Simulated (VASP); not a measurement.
# TeWSe (r.a) in VASP: single point with PBEsol+D4

Aim: the single point of TeWSe (r.a) with PBEsol+D4.

Program: VASP 6.6.1. These are calculated values, not measurements. Logs are shortened: lines on timing, memory, paths and dates and some standing lists are left out, and cuts for length are marked.

## (1) The cell of the first run

The cell holds a slab with vacuum, 3 atoms: a = 3.357 Å, b = 3.357 Å, c = 21.680 Å, α = 90.00°, β = 90.00°, γ = 120.00°.

## (2) Single point, PBEsol+D4

INCAR

```
SYSTEM = TeWSe
ALGO = Normal ; DIPOL = 0.5 0.5 0.421
EDIFF = 1E-6 ; ENCUT = 400
GGA = PS ; GGA_COMPAT = .FALSE.
IDIPOL = 3 ; ISIF = 2
ISMEAR = 0 ; IVDW = 13
LASPH = .TRUE. ; LCHARG = .FALSE.
LDIPOL = .TRUE. ; LREAL = .FALSE.
LWAVE = .FALSE. ; NBANDS = 20
NELM = 120 ; NELMDL = -8
PREC = Accurate ; SIGMA = 0.04
```

KPOINTS

```
k-points
0
G
  12 12 1
  0 0 0
```

POSCAR

```
TeWSe
1.0
    3.3565409011      0.0000000000      0.0000000000
   -1.6782704506      2.9068496892      0.0000000000
    0.0000000000      0.0000000000     21.6800000000
Se W Te
1 1 1
Direct
    0.6666666667      0.3333333333      0.3425750613
    0.3333333333      0.6666666667      0.4175731279
    0.6666666667      0.3333333333      0.5041499055
```

Potentials or basis: VASP PAW PBE potentials, release 64 (Se, W_sv, Te).

The run is started by

```
cat potpaw_PBE.64/Se/POTCAR potpaw_PBE.64/W_sv/POTCAR potpaw_PBE.64/Te/POTCAR > POTCAR
mpirun -np 1 vasp_std > vasp.out
```

OUTCAR:

```text
SYSTEM = TeWSe
   EDIFF = 1E-6
   ENCUT = 400
   GGA = PS
   ISIF = 2
   ISMEAR = 0
   IVDW = 13
   LASPH = .TRUE.
   LREAL = .FALSE.
   NELM = 120
   NELMDL = -8
   PREC = Accurate

 ion  position               nearest neighbor table
   1  0.667  0.333  0.343-   2 2.53   2 2.53   2 2.53
   2  0.333  0.667  0.418-   1 2.53   1 2.53   1 2.53   3 2.70   3 2.70   3 2.70
   3  0.667  0.333  0.504-   2 2.70   2 2.70   2 2.70

  LATTYP: Found a hexagonal cell.
 ALAT       =     3.3565409011
 C/A-ratio  =     6.4590304837

  Lattice vectors:

 A1 = (   3.3565409011,   0.0000000000,   0.0000000000)
 A2 = (  -1.6782704506,   2.9068496892,   0.0000000000)
 A3 = (   0.0000000000,   0.0000000000,  21.6800000000)

Analysis of symmetry for initial positions (statically):
=====================================================================
 Subroutine PRICEL returns:
 Original cell was already a primitive cell.

 Routine SETGRP: Setting up the symmetry group for a
 hexagonal supercell.

 Subroutine GETGRP returns: Found  6 space group operations
 (whereof  6 operations were pure point group operations)
 out of a pool of 24 trial point group operations.

The static configuration has the point symmetry C_3v.

Analysis of symmetry for dynamics (positions and initial velocities):
=====================================================================
 Subroutine PRICEL returns:
 Original cell was already a primitive cell.

 Routine SETGRP: Setting up the symmetry group for a
 hexagonal supercell.

 Subroutine GETGRP returns: Found  6 space group operations
 (whereof  6 operations were pure point group operations)
 out of a pool of 24 trial point group operations.

The dynamic configuration has the point symmetry C_3v.

 Subroutine INISYM returns: Found  6 space group operations
 (whereof  6 operations are pure point group operations),
 and found     1 'primitive' translations

----------------------------------------------------------------------------------------

                                     Primitive cell

  volume of cell :     211.5309

  direct lattice vectors                    reciprocal lattice vectors
     3.356540901  0.000000000  0.000000000     0.297925760  0.172007518  0.000000000
    -1.678270451  2.906849689  0.000000000     0.000000000  0.344015036  0.000000000
     0.000000000  0.000000000 21.680000000     0.000000000  0.000000000  0.046125461

  length of vectors
     3.356540901  3.356540901 21.680000000     0.344015036  0.344015036  0.046125461

  position of ions in fractional coordinates (direct lattice)
     0.666666667  0.333333333  0.342575061
     0.333333333  0.666666667  0.417573128
     0.666666667  0.333333333  0.504149906

  ion indices of the primitive-cell ions
   primitive index   ion index
                 1           1
                 2           2
                 3           3

----------------------------------------------------------------------------------------

 KPOINTS: k-points

Automatic generation of k-mesh.
 Grid dimensions read from file:
 generate k-points for:   12   12    1

 Generating k-lattice:

  Cartesian coordinates                     Fractional coordinates (reciprocal lattice)
     0.024827147  0.014333960  0.000000000     0.083333333  0.000000000  0.000000000
     0.000000000  0.028667920  0.000000000     0.000000000  0.083333333  0.000000000
     0.000000000  0.000000000  0.046125461     0.000000000  0.000000000  1.000000000

  Length of vectors
     0.028667920  0.028667920  0.046125461

  Shift w.r.t. Gamma in fractional coordinates (k-lattice)
     0.000000000  0.000000000  0.000000000

 Subroutine IBZKPT returns following result:
 ===========================================

 Found     19 irreducible k-points:

 Following reciprocal coordinates:
            Coordinates               Weight
  0.000000  0.000000  0.000000      1.000000
  0.083333 -0.000000  0.000000      6.000000
  0.166667 -0.000000  0.000000      6.000000
  0.250000 -0.000000  0.000000      6.000000
  0.333333 -0.000000  0.000000      6.000000
  0.416667 -0.000000  0.000000      6.000000
[... 11 lines left out ...]
  0.333333  0.250000  0.000000     12.000000
  0.333333  0.333333  0.000000      2.000000
   k-points           NKPTS =     19   k-points in BZ     NKDIM =     19   number of bands    NBANDS=     20
   number of dos      NEDOS =    301   number of ions     NIONS =      3
   total plane-waves  NPLWV =  82944
   dimension x,y,z NGX =    24 NGY =   24 NGZ =  144
   dimension x,y,z NGXF=    48 NGYF=   48 NGZF=  288
   ions per type =               1   1   1
   NGX,Y,Z   is equivalent  to a cutoff of  11.89, 11.89, 11.04 a.u.
   NGXF,Y,Z  is equivalent  to a cutoff of  23.77, 23.77, 22.08 a.u.
 SYSTEM =  TeWSe
   PREC   = accura    normal or accurate (medium, high low for compatibility)
   ISTART =      0    job   : 0-new  1-cont  2-samecut
   ICHARG =      2    charge: 1-file 2-atom 10-const
   ISPIN  =      1    spin polarized calculation?
   LNONCOLLINEAR =      F non collinear calculations
   LSORBIT =      F    spin-orbit coupling
   LASPH  =      T    aspherical Exc in radial PAW
   ENCUT  =  400.0 eV  29.40 Ry    5.42 a.u.   5.47  5.47 35.35*2*pi/ulx,y,z
   NELM   =    120;   NELMIN=  2; NELMDL= -8     # of ELM steps
   EDIFF  = 0.1E-05   stopping-criterion for ELM
   LREAL  =      F    real-space projection
   EDIFFG = 0.1E-04   stopping-criterion for IOM
   NSW    =      0    number of steps for IOM
   IBRION =     -1    ionic relax: 0-MD 1-quasi-New 2-CG
   NFREE  =      0    steps in history (QN), initial steepest desc. (CG)
   ISIF   =      2    stress and relaxation
   ISYM   =      2    0-nonsym 1-usesym 2-fastsym
   POTIM  = 0.5000    time-step for ionic-motion
   TEBEG  =    0.0;   TEEND  =   0.0 temperature during run
   PSTRESS=    0.0 pullay stress
   NELECT =      26.0000    total number of electrons
   NUPDOWN=      -1.0000    fix difference up-down
   EMIN   =  10.00;   EMAX   =-10.00  energy-range for DOS
   EFERMI =   0.00;   METHOD = LEGACY
   ISMEAR =     0;   SIGMA  =   0.04  broadening in eV -4-tet -1-fermi 0-gaus
   EFERMI_NEDOS =   21; number of points for ismear=-14 and -15
   IALGO  =     38    algorithm
   IMIX   =      4    mixing-type and parameters
     AMIX     =   0.40;   BMIX     =  1.00
     AMIX_MAG =   1.60;   BMIX_MAG =  1.00
  volume/ion in A,a.u.               =      70.51       475.83
  Fermi-wavevector in a.u.,A,eV,Ry     =   0.813969  1.538179  9.014485  0.662546
  Thomas-Fermi vector in A             =   1.923791
   LORBIT       =      0    0 simple, 1 ext, 2 COOP (PROOUT), +10 PAW based schemes
   GGA     = PS    functional components
   LHFCALC =     F    Hartree Fock is set to
   AEXX    =    0.0000 exact exchange contribution
   IVDW    =    13    specifies the selected vdW correction
   LEPSILON=     F    determine dielectric tensor
   LRPA    =     F    only Hartree local field effects (RPA)
 non-spin polarized calculation
 Gauss-broadening in eV      SIGMA  =   0.04
  energy-cutoff  :      400.00
  volume of cell :      211.53
 maximum number of plane-waves:      3915
 NGX is ok and might be reduce to    24
   NGX = 11   NGY = 11   NGZ = 71

 number of electron      26.0000002 magnetization

 dipolmoment           0.000000      0.000000     -0.036486 electrons x Angstroem

 Free energy of the ion-electron system (eV)
  ---------------------------------------------------
  ext. energy  EPLUGINS =         0.00000000
  ---------------------------------------------------
  free energy    TOTEN  =       -22.04341719 eV

  energy without entropy =      -22.04341719  energy(sigma->0) =      -22.04341719

 E-fermi :  -0.8487     XC(G=0):  -3.8900

 val. band max:       -1.1932453863   @ k =   0.3333   0.3333   0.0000
 cond. band min:       0.3096590156   @ k =   0.1667   0.1667   0.0000
 fundamental gap:      1.5029044019
 Fermi energy:        -0.8487292736

 k-point     1 :       0.0000    0.0000    0.0000
  band No.  band energies     occupation
      1     -74.9811      2.00000
      2     -39.2559      2.00000
      3     -39.1158      2.00000
      4     -39.1158      2.00000
      5     -15.4287      2.00000
      6     -13.9595      2.00000
[... 12 lines left out ...]
     19       3.6752      0.00000
     20       3.8667      0.00000

 k-point     2 :       0.0833   -0.0000    0.0000
  band No.  band energies     occupation
      1     -74.9806      2.00000
      2     -39.2534      2.00000
      3     -39.1286      2.00000
      4     -39.1188      2.00000
      5     -15.3311      2.00000
      6     -13.8813      2.00000
[... 12 lines left out ...]
     19       3.8827      0.00000
     20       4.0403      0.00000

 k-point     3 :       0.1667   -0.0000    0.0000
  band No.  band energies     occupation
      1     -74.9792      2.00000
      2     -39.2466      2.00000
      3     -39.1633      2.00000
      4     -39.1270      2.00000
      5     -15.0559      2.00000
      6     -13.6471      2.00000
[... 12 lines left out ...]
     19       4.2752      0.00000
     20       4.4359      0.00000

 k-point     4 :       0.2500   -0.0000    0.0000
  band No.  band energies     occupation
      1     -74.9773      2.00000
      2     -39.2374      2.00000
      3     -39.2104      2.00000
      4     -39.1382      2.00000
      5     -14.6584      2.00000
      6     -13.2605      2.00000
[... 314 lines left out ...]
 k-point    18 :       0.3333    0.2500    0.0000
  band No.  band energies     occupation
      1     -74.9727      2.00000
      2     -39.2711      2.00000
      3     -39.2153      2.00000
      4     -39.2145      2.00000
      5     -13.6330      2.00000
      6     -11.6848      2.00000
[... 12 lines left out ...]
     19       5.3352      0.00000
     20       6.6071      0.00000

 k-point    19 :       0.3333    0.3333    0.0000
  band No.  band energies     occupation
      1     -74.9725      2.00000
      2     -39.2566      2.00000
      3     -39.2369      2.00000
      4     -39.2140      2.00000
      5     -13.5729      2.00000
      6     -11.5506      2.00000
[... 12 lines left out ...]
     19       4.7649      0.00000
     20       7.0011      0.00000

------------------------ aborting loop because EDIFF is reached ----------------------------------------

 vacuum level on the upper side and lower side of the slab       (xc-potential included)        -0.474         0.173

  DFT-D4 for vdW energy calculation

  Edisp (eV):   -0.64109

  FORCE on cell =-STRESS in cart. coord.  units (eV):
  Direction    XX          YY          ZZ          XY          YZ          ZX
  --------------------------------------------------------------------------------------
  -------------------------------------------------------------------------------------
  Total       0.08086     0.08086     0.08169    -0.00000     0.00000    -0.00000
  in kB       0.61247     0.61247     0.61872    -0.00000     0.00000    -0.00000
  external pressure =        0.61 kB  Pullay stress =        0.00 kB

 VOLUME and BASIS-vectors are now :
 -----------------------------------------------------------------------------
  energy-cutoff  :      400.00
  volume of cell :      211.53
      direct lattice vectors                 reciprocal lattice vectors
     3.356540901  0.000000000  0.000000000     0.297925760  0.172007518  0.000000000
    -1.678270451  2.906849689  0.000000000     0.000000000  0.344015036  0.000000000
     0.000000000  0.000000000 21.680000000     0.000000000  0.000000000  0.046125461

 POSITION                                       TOTAL-FORCE (eV/Angst)
 -----------------------------------------------------------------------------------
      1.67827      0.96895      7.42703        -0.000000     -0.000000     -0.042462
     -0.00000      1.93790      9.05299         0.000000      0.000000      0.026486
      1.67827      0.96895     10.92997        -0.000000      0.000000      0.015976
 -----------------------------------------------------------------------------------
    total drift:                                0.000000     -0.000000      0.000190

  FREE ENERGIE OF THE ION-ELECTRON SYSTEM (eV)
  ---------------------------------------------------
  free  energy   TOTEN  =       -22.6845057763 eV

  energy  without entropy=      -22.6845057763  energy(sigma->0) =      -22.68450578

 vacuum level on the upper side and lower side of the slab         3.308         3.973
```

Run time: 2.6 min. Hardware: 1 thread of Intel Xeon 8259CL, shared host; peak memory 0.3 GiB.

Results:

```yaml
Free_energy: -22.6845 eV
Largest_force: 0.042 eV/Å
Band_gap_on_the_k_mesh: 1.50 eV, indirect (least direct gap 1.59 eV)
Dispersion_energy_per_atom: -0.214 eV
```

Forces on the atoms (eV/Å):
```
Se   0.000  0.000 -0.042
W    0.000  0.000  0.026
Te   0.000  0.000  0.016
```

Caveat: the PAW data sets were made with another functional, which shifts forces and pressure a little; spin-orbit coupling is left out, which moves the levels of the heavy elements.
